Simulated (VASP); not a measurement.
# TbGa2O3 (P4/mmm) in VASP: single point with PBE

Aim: the single point of TbGa2O3 with PBE.

All numbers are computed with VASP 6.6.1; they aren't measurements. Logs are shortened: lines on timing, memory, paths and dates and some standing lists are left out, and cuts for length are marked.

**1. The cell of the first run**

The structure is tetragonal, space group P4/mmm (No. 123). Conventional cell: a = 3.202 Å, b = 3.202 Å, c = 8.385 Å, α = 90.00°, β = 90.00°, γ = 90.00°. Within 3.0 Å of Tb (site symmetry 4/mmm) lie 6 O at 2.26 to 2.33 Å. Ga (site symmetry 4mm) has 5 O at 2.33 to 2.88 Å and 5 Ga at 2.62 to 3.20 Å within 3.3 Å. Within 3.3 Å of O (site symmetry 4mm) lie 1 Tb at 2.33 Å and 4 Ga at 2.33 Å and 8 O at 3.20 to 3.25 Å. Within 3.0 Å of O (site symmetry 4/mmm) lie 4 Tb at 2.26 Å and 2 Ga at 2.88 Å.

**2. Single point, PBE**

INCAR

```
  ALGO = Normal
  EDIFF = 1E-6
  ENCUT = 600
  GGA = PE
  GGA_COMPAT = F
  ISIF = 2
  ISMEAR = 0
  LASPH = T
  LCHARG = T
  LELF = T
  LMAXMIX = 6
  LREAL = F
  LVHAR = T
  LWAVE = F
  NBANDS = 65
  NELM = 200
  PREC = Accurate
  SIGMA = 0.2
```

KPOINTS

```
k-points
0
Gamma
  6 6 2
```

POSCAR

```
TbGa2O3
1.0
    3.2023373789      0.0000000000      0.0000000000
    0.0000000000      3.2023373789      0.0000000000
    0.0000000000      0.0000000000     16.7691645907
Tb Ga O
2 4 6
Direct
    0.5000000000      0.5000000000      0.2500000000
    0.5000000000      0.5000000000      0.7500000000
    0.0000000000      0.0000000000      0.0782282624
    0.0000000000      0.0000000000      0.5782282624
    0.0000000000      0.0000000000      0.4217717376
    0.0000000000      0.0000000000      0.9217717376
    0.5000000000      0.5000000000      0.1112481070
    0.5000000000      0.5000000000      0.6112481070
    0.5000000000      0.5000000000      0.3887518930
    0.5000000000      0.5000000000      0.8887518930
    0.0000000000      1.0000000000      0.2500000000
    0.0000000000      1.0000000000      0.7500000000
```

Potentials or basis: VASP PAW PBE potentials, release 64 (Tb_3, Ga_d, O), 4f in core.

The run is started by

```bash
$ cat potpaw_PBE.64/Tb_3/POTCAR potpaw_PBE.64/Ga_d/POTCAR potpaw_PBE.64/O/POTCAR > POTCAR
$ mpirun -np 1 vasp_std > vasp.out
```

OUTCAR:

```text
EDIFF = 1E-6
   ENCUT = 600
   GGA = PE
   ISIF = 2
   ISMEAR = 0
   LASPH = T
   LREAL = F
   NELM = 200
   PREC = Accurate

 ion  position               nearest neighbor table
   1  0.500  0.500  0.250-  11 2.26  11 2.26  11 2.26  11 2.26   7 2.33   9 2.33
   2  0.500  0.500  0.750-  12 2.26  12 2.26  12 2.26  12 2.26   8 2.33  10 2.33
   3  0.000  0.000  0.078-   7 2.33   7 2.33   7 2.33   7 2.33   6 2.62
   4  0.000  0.000  0.578-   8 2.33   8 2.33   8 2.33   8 2.33   5 2.62
   5  0.000  0.000  0.422-   9 2.33   9 2.33   9 2.33   9 2.33   4 2.62
   6  0.000  0.000  0.922-  10 2.33  10 2.33  10 2.33  10 2.33   3 2.62
   7  0.500  0.500  0.111-   1 2.33   3 2.33   3 2.33   3 2.33   3 2.33
   8  0.500  0.500  0.611-   2 2.33   4 2.33   4 2.33   4 2.33   4 2.33
   9  0.500  0.500  0.389-   1 2.33   5 2.33   5 2.33   5 2.33   5 2.33
  10  0.500  0.500  0.889-   2 2.33   6 2.33   6 2.33   6 2.33   6 2.33
  11  0.000  0.000  0.250-   1 2.26   1 2.26   1 2.26   1 2.26
  12  0.000  0.000  0.750-   2 2.26   2 2.26   2 2.26   2 2.26

  LATTYP: Found a simple tetragonal cell.
 ALAT       =     3.2023373789
 C/A-ratio  =     5.2365390047

  Lattice vectors:

 A1 = (   3.2023373789,   0.0000000000,   0.0000000000)
 A2 = (   0.0000000000,   3.2023373789,   0.0000000000)
 A3 = (   0.0000000000,   0.0000000000,  16.7691645907)

Analysis of symmetry for initial positions (statically):
=====================================================================
 Subroutine PRICEL returns following result:

  LATTYP: Found a simple tetragonal cell.
 ALAT       =     3.2023373789
 C/A-ratio  =     2.6182695023

  Lattice vectors:

 A1 = (   3.2023373789,   0.0000000000,   0.0000000000)
 A2 = (   0.0000000000,   3.2023373789,   0.0000000000)
 A3 = (   0.0000000000,   0.0000000000,   8.3845822954)

   2 primitive cells build up your supercell.

 Routine SETGRP: Setting up the symmetry group for a
 simple tetragonal supercell.

 Subroutine GETGRP returns: Found 16 space group operations
 (whereof 16 operations were pure point group operations)
 out of a pool of 16 trial point group operations.

The static configuration has the point symmetry D_4h.

Analysis of symmetry for dynamics (positions and initial velocities):
=====================================================================
 Subroutine PRICEL returns following result:

  LATTYP: Found a simple tetragonal cell.
 ALAT       =     3.2023373789
 C/A-ratio  =     2.6182695023

  Lattice vectors:

 A1 = (   3.2023373789,   0.0000000000,   0.0000000000)
 A2 = (   0.0000000000,   3.2023373789,   0.0000000000)
 A3 = (   0.0000000000,   0.0000000000,   8.3845822954)

   2 primitive cells build up your supercell.

 Routine SETGRP: Setting up the symmetry group for a
 simple tetragonal supercell.

 Subroutine GETGRP returns: Found 16 space group operations
 (whereof 16 operations were pure point group operations)
 out of a pool of 16 trial point group operations.

The dynamic configuration has the point symmetry D_4h.

 Subroutine INISYM returns: Found 16 space group operations
 (whereof 16 operations are pure point group operations),
 and found     2 'primitive' translations

----------------------------------------------------------------------------------------

                                     Primitive cell

  volume of cell :      85.9836

  direct lattice vectors                    reciprocal lattice vectors
     3.202337379  0.000000000  0.000000000     0.312271907  0.000000000  0.000000000
     0.000000000  3.202337379  0.000000000     0.000000000  0.312271907  0.000000000
     0.000000000  0.000000000  8.384582295     0.000000000  0.000000000  0.119266526

  length of vectors
     3.202337379  3.202337379  8.384582295     0.312271907  0.312271907  0.119266526

  position of ions in fractional coordinates (direct lattice)
     0.500000000  0.500000000  0.500000000
     0.000000000  0.000000000  0.156456525
     0.000000000  0.000000000  0.843543475
     0.500000000  0.500000000  0.222496214
     0.500000000  0.500000000  0.777503786
     0.000000000  0.000000000  0.500000000

  ion indices of the primitive-cell ions
   primitive index   ion index
                 1           1
                 2           3
                 3           5
                 4           7
                 5           9
                 6          11

----------------------------------------------------------------------------------------

 KPOINTS: k-points

Automatic generation of k-mesh.
 Grid dimensions read from file:
 generate k-points for:    6    6    2

 Generating k-lattice:

  Cartesian coordinates                     Fractional coordinates (reciprocal lattice)
     0.052045318  0.000000000  0.000000000     0.166666667  0.000000000  0.000000000
     0.000000000  0.052045318  0.000000000     0.000000000  0.166666667  0.000000000
     0.000000000  0.000000000  0.029816631     0.000000000  0.000000000  0.500000000

  Length of vectors
     0.052045318  0.052045318  0.029816631

  Shift w.r.t. Gamma in fractional coordinates (k-lattice)
     0.000000000  0.000000000  0.000000000

 Subroutine IBZKPT returns following result:
 ===========================================

 Found     20 irreducible k-points:

 Following reciprocal coordinates:
            Coordinates               Weight
  0.000000  0.000000  0.000000      1.000000
  0.166667  0.000000  0.000000      4.000000
  0.333333  0.000000  0.000000      4.000000
  0.500000  0.000000  0.000000      2.000000
  0.166667  0.166667  0.000000      4.000000
  0.333333  0.166667  0.000000      8.000000
[... 12 lines left out ...]
  0.500000  0.333333  0.500000      4.000000
  0.500000  0.500000  0.500000      1.000000
   k-points           NKPTS =     20   k-points in BZ     NKDIM =     20   number of bands    NBANDS=     65
   number of dos      NEDOS =    301   number of ions     NIONS =     12
   total plane-waves  NPLWV = 109760
   dimension x,y,z NGX =    28 NGY =   28 NGZ =  140
   dimension x,y,z NGXF=    56 NGYF=   56 NGZF=  280
   ions per type =               2   4   6
   NGX,Y,Z   is equivalent  to a cutoff of  14.54, 14.54, 13.88 a.u.
   NGXF,Y,Z  is equivalent  to a cutoff of  29.07, 29.07, 27.76 a.u.
 SYSTEM =  unknown system
   PREC   = accura    normal or accurate (medium, high low for compatibility)
   ISTART =      0    job   : 0-new  1-cont  2-samecut
   ICHARG =      2    charge: 1-file 2-atom 10-const
   ISPIN  =      1    spin polarized calculation?
   LNONCOLLINEAR =      F non collinear calculations
   LSORBIT =      F    spin-orbit coupling
   LASPH  =      T    aspherical Exc in radial PAW
   ENCUT  =  600.0 eV  44.10 Ry    6.64 a.u.   6.40  6.40 33.49*2*pi/ulx,y,z
   NELM   =    200;   NELMIN=  2; NELMDL= -5     # of ELM steps
   EDIFF  = 0.1E-05   stopping-criterion for ELM
   LREAL  =      F    real-space projection
   EDIFFG = 0.1E-04   stopping-criterion for IOM
   NSW    =      0    number of steps for IOM
   IBRION =     -1    ionic relax: 0-MD 1-quasi-New 2-CG
   NFREE  =      0    steps in history (QN), initial steepest desc. (CG)
   ISIF   =      2    stress and relaxation
   ISYM   =      2    0-nonsym 1-usesym 2-fastsym
   POTIM  = 0.5000    time-step for ionic-motion
   TEBEG  =    0.0;   TEEND  =   0.0 temperature during run
   PSTRESS=    0.0 pullay stress
   NELECT =     106.0000    total number of electrons
   NUPDOWN=      -1.0000    fix difference up-down
   EMIN   =  10.00;   EMAX   =-10.00  energy-range for DOS
   EFERMI =   0.00;   METHOD = LEGACY
   ISMEAR =     0;   SIGMA  =   0.20  broadening in eV -4-tet -1-fermi 0-gaus
   EFERMI_NEDOS =   21; number of points for ismear=-14 and -15
   IALGO  =     38    algorithm
   IMIX   =      4    mixing-type and parameters
     AMIX     =   0.40;   BMIX     =  1.00
     AMIX_MAG =   1.60;   BMIX_MAG =  1.00
  volume/ion in A,a.u.               =      14.33        96.71
  Fermi-wavevector in a.u.,A,eV,Ry     =   1.393247  2.632856 26.410792  1.941138
  Thomas-Fermi vector in A             =   2.516912
   LORBIT       =      0    0 simple, 1 ext, 2 COOP (PROOUT), +10 PAW based schemes
   GGA     = PE    functional components
   LHFCALC =     F    Hartree Fock is set to
   AEXX    =    0.0000 exact exchange contribution
   IVDW    =     0    specifies the selected vdW correction
   LEPSILON=     F    determine dielectric tensor
   LRPA    =     F    only Hartree local field effects (RPA)
 non-spin polarized calculation
 Gauss-broadening in eV      SIGMA  =   0.20
  energy-cutoff  :      600.00
  volume of cell :      171.97
 maximum number of plane-waves:      5782
 NGX is ok and might be reduce to    28
   NGX = 13   NGY = 13   NGZ = 67

 number of electron     106.0000004 magnetization

 Free energy of the ion-electron system (eV)
  ---------------------------------------------------
  ext. energy  EPLUGINS =         0.00000000
  ---------------------------------------------------
  free energy    TOTEN  =       -72.33427537 eV

  energy without entropy =      -72.29408309  energy(sigma->0) =      -72.31417923

 E-fermi :   5.1676     XC(G=0): -10.8730

 val. band max:        5.1198691377   @ k =   0.3333   0.3333   0.5000
 cond. band min:       5.2183749889   @ k =   0.3333   0.3333   0.0000
 fundamental gap:      0.0985058512
 Fermi energy:         5.1675988266

 k-point     1 :       0.0000    0.0000    0.0000
  band No.  band energies     occupation
      1     -17.8699      2.00000
      2     -17.8686      2.00000
      3     -17.2625      2.00000
      4     -17.2625      2.00000
      5     -17.2625      2.00000
      6     -17.2625      2.00000
[... 57 lines left out ...]
     64       9.9235      0.00000
     65      10.5772      0.00000

 k-point     2 :       0.1667    0.0000    0.0000
  band No.  band energies     occupation
      1     -17.9592      2.00000
      2     -17.9592      2.00000
      3     -17.8276      2.00000
      4     -17.8266      2.00000
      5     -17.2096      2.00000
      6     -17.2096      2.00000
[... 1281 lines left out ...]
     64       8.4660      0.00000
     65      11.4879      0.00000

------------------------ aborting loop because EDIFF is reached ----------------------------------------

  FORCE on cell =-STRESS in cart. coord.  units (eV):
  Direction    XX          YY          ZZ          XY          YZ          ZX
  --------------------------------------------------------------------------------------
  -------------------------------------------------------------------------------------
  Total        1.2338225      1.2338225      0.0627210      0.0000000      0.0000000      0.0000000
  in kB       11.4952304     11.4952304      0.5843564      0.0000000      0.0000000      0.0000000
  external PRESSURE =       7.8582724 kB  Pullay stress =       0.0000000 kB

 VOLUME and BASIS-vectors are now :
 -----------------------------------------------------------------------------
  energy-cutoff  :      600.00
  volume of cell :      171.97
      direct lattice vectors                 reciprocal lattice vectors
     3.202337379  0.000000000  0.000000000     0.312271907  0.000000000  0.000000000
     0.000000000  3.202337379  0.000000000     0.000000000  0.312271907  0.000000000
     0.000000000  0.000000000 16.769164591     0.000000000  0.000000000  0.059633263

 POSITION                                       TOTAL-FORCE (eV/Angst)
 -----------------------------------------------------------------------------------
      1.60117      1.60117      4.19229         0.000000      0.000000      0.000000
      1.60117      1.60117     12.57687         0.000000      0.000000      0.000000
      0.00000      0.00000      1.31182        -0.000000      0.000000     -0.054459
      0.00000      0.00000      9.69640        -0.000000      0.000000     -0.054459
      0.00000      0.00000      7.07276        -0.000000      0.000000      0.054459
      0.00000      0.00000     15.45734        -0.000000      0.000000      0.054459
      1.60117      1.60117      1.86554        -0.000000     -0.000000      0.060338
      1.60117      1.60117     10.25012         0.000000     -0.000000      0.060338
      1.60117      1.60117      6.51904        -0.000000     -0.000000     -0.060338
      1.60117      1.60117     14.90363         0.000000      0.000000     -0.060338
      0.00000      0.00000      4.19229         0.000000      0.000000      0.000000
      0.00000      0.00000     12.57687         0.000000      0.000000      0.000000
 -----------------------------------------------------------------------------------
    total drift:                               -0.000000      0.000000      0.000000

  FREE ENERGIE OF THE ION-ELECTRON SYSTEM (eV)
  ---------------------------------------------------
  free  energy   TOTEN  =       -72.3342753700 eV

  energy  without entropy=      -72.2940830865  energy(sigma->0) =      -72.31417923
```

Run time: 3.9 min. Hardware: 1 thread of Intel Xeon 6975P-C (Granite Rapids), shared host; peak memory 0.44 GiB.

What came out:

- Free energy: -72.3343 eV
- Pressure: 0.8 GPa
- Largest force: 0.060 eV/Å
- Band gap on the k mesh: zero (bands 53 and 54 overlap by 2.96 eV)

Forces in eV/Å, atoms in the order of the input:
```
Tb   0.000  0.000  0.000
Tb   0.000  0.000  0.000
Ga   0.000  0.000 -0.054
Ga   0.000  0.000 -0.054
Ga   0.000  0.000  0.054
Ga   0.000  0.000  0.054
O    0.000  0.000  0.060
O    0.000  0.000  0.060
O    0.000  0.000 -0.060
O    0.000  0.000 -0.060
O    0.000  0.000  0.000
O    0.000  0.000  0.000
```

Levels at points of the mesh, in eV from the Fermi level:
```csv
k point,band 52,band 53,band 54,band 55,band 56,band 57
"(0.00, 0.00, 0.00)",-3.15,-2.30,-1.67,-0.96,-0.96,0.42
"(0.50, 0.00, 0.00)",-2.15,0.81,1.11,1.72,1.85,2.94
"(0.50, 0.50, 0.00)",-2.95,-1.93,-1.16,1.26,1.26,1.56
"(0.00, 0.00, 0.50)",-3.46,-1.97,-1.97,-0.96,-0.96,0.86
"(0.50, 0.00, 0.50)",-2.28,0.96,0.96,1.79,1.79,3.01
"(0.50, 0.50, 0.50)",-3.08,-1.54,-1.54,1.40,1.40,1.40
```

Caveat: spin-orbit coupling is left out, which moves the levels of the heavy elements; the 4f electrons are frozen in the core, so they carry no moment and show no levels; the run has no spin polarisation. With open d or f shells a metallic result of PBE can be an artefact of self-interaction; +U or a hybrid may open a gap.

The gap in the log of VASP goes by the Fermi energy; the results here count the filled bands.